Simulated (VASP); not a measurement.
WSe2, 3 atoms in the cell. The cell holds a slab with vacuum, 3 atoms: a = 3.287 Å, b = 3.287 Å, c = 32.000 Å, α = 90.00°, β = 90.00°, γ = 120.00°. 

- Program: VASP 6.6.1
- Task: single point
- Functional: PBE
- Dispersion: D3(BJ)
- Potentials or basis: VASP PAW PBE potentials, release 64 (W_sv, Se)
- Cutoff: 400 eV
- k mesh: 15 × 15 × 1
- Occupations: gaussian, width 0.1 eV
- Spin: no spin polarisation
- Dipole correction: yes
- Further INCAR settings: ALGO = Normal; EDIFF = 1e-06; NBANDS = 20; NELMDL = -8

Potentials or basis: VASP PAW PBE potentials, release 64 (W_sv, Se).

Launch:

```bash
$ cat potpaw_PBE.64/W_sv/POTCAR potpaw_PBE.64/Se/POTCAR > POTCAR
$ mpirun -np 1 vasp_std > vasp.out
```

Hardware: 1 thread of Intel Xeon 8481C, with other jobs on the host.

Task: How long does it take, and how much memory?

Result: Wall time 3.1 min on 1 thread of Intel Xeon 8481C (shared host), peak memory 0.39 GiB. Counts: scf iterations 25, k points 27.
